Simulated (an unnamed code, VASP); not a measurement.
## WSe2: VASP beside the unnamed code

File INCAR:

```
SYSTEM = WSe2
PREC = Accurate ; ENCUT = 520
EDIFF = 1E-6 ; ISMEAR = 0
SIGMA = 0.05 ; LREAL = .False.
LASPH = .True. ; NELM = 80
ALGO = Normal ; ISIF = 2
LWAVE = .False. ; LCHARG = .False.
GGA = PS ; NBANDS = 35
```

Contents of KPOINTS:

```
regular mesh
0
Gamma
  9 9 2
  0 0 0
```

Contents of POSCAR:

```
WSe2
1.0
   -3.2711504052      0.0000000000      0.0000000000
   -1.6355752026     -2.8328993505      0.0000000000
   -0.3271150405      0.0000000000     13.2206689562
W Se
2 4
Direct
    0.2583333333      0.3333333333      0.7500000000
    0.6416666667      0.6666666667      0.2500000000
    0.3209947152      0.3333333333      0.1233861811
    0.6043280486      0.6666666667      0.6233861811
    0.2956719514      0.3333333333      0.3766138189
    0.5790052848      0.6666666667      0.8766138189
```

Input for the unnamed code:

```yaml
crystal:
  lattice:
    - [-3.2711504052, 0.0, 0.0]
    - [-1.6355752026, -2.8328993505, 0.0]
    - [-0.3271150405, 0.0, 13.2206689562]
  atoms:
    - { symbol: W, position: [0.2583333333, 0.3333333333, 0.75] }
    - { symbol: W, position: [0.6416666667, 0.6666666667, 0.25] }
    - { symbol: Se, position: [0.3209947152, 0.3333333333, 0.1233861811] }
    - { symbol: Se, position: [0.6043280486, 0.6666666667, 0.6233861811] }
    - { symbol: Se, position: [0.2956719514, 0.3333333333, 0.3766138189] }
    - { symbol: Se, position: [0.5790052848, 0.6666666667, 0.8766138189] }
basis:
  ecutwfc: 420
kpoints:
  mp_grid: { grid: [9, 9, 2] }
hamiltonian:
  xc: pbesol
scf:
  occupations: { method: gaussian, width: 0.05 }
output:
  forces: true
  stress: true
  eigenvalues: true
```

Alike in both runs: task single point; functional PBEsol; k mesh 9 × 9 × 2; occupations gaussian, width 0.05 eV; no spin polarisation.

|  | VASP | unnamed code |
| --- | --- | --- |
| version | VASP 6.6.1 | unnamed code |
| potentials or method | VASP PAW PBE potentials, release 64 (W_sv, Se) | scalar-relativistic, plane waves, PAW |
| plane-wave cutoff (eV) | 520 | 420 |
| valence electrons in the cell | 52 | 92 |

The unnamed code gave:

* gap on the k mesh at the Fermi level (eV): 1.13
* least direct gap on the mesh (eV): 1.60
* pressure (GPa): 0.1
* traceless stress, the component that is largest in VASP (GPa): 0.20
* rms of the force components (eV/Å): 0.010

Problem. Which values does VASP return?

Solution. gap on the k mesh at the Fermi level (eV): 1.13; least direct gap on the mesh (eV): 1.59; pressure (GPa): 0.5; traceless stress, the component that is largest in VASP (GPa): 0.20; rms of the force components (eV/Å): 0.029.

VASP's potentials were made for PBE, not for PBEsol. Atom by atom the forces differ by 0.029 eV/Å (rms over components). VASP's potentials hold 52 valence electrons a cell and the unnamed code's 92, so a difference there can come from the potentials and not from the codes.

Spin-orbit coupling is off throughout.

Cost of the runs:

- unnamed code: 16 s of wall time on 2 threads of an AMD EPYC 7R43 (Zen 3), started by `dft run input.yaml --threads 2 --pin off --max-ram 5120MiB --backend cpu --events-out ev --progress --plain --runs-dir out`.

Each run was timed once on a host shared with other jobs, which can slow it. A time includes anything else that the run computed. The unnamed code was a development build. These times show the scale of the cost.
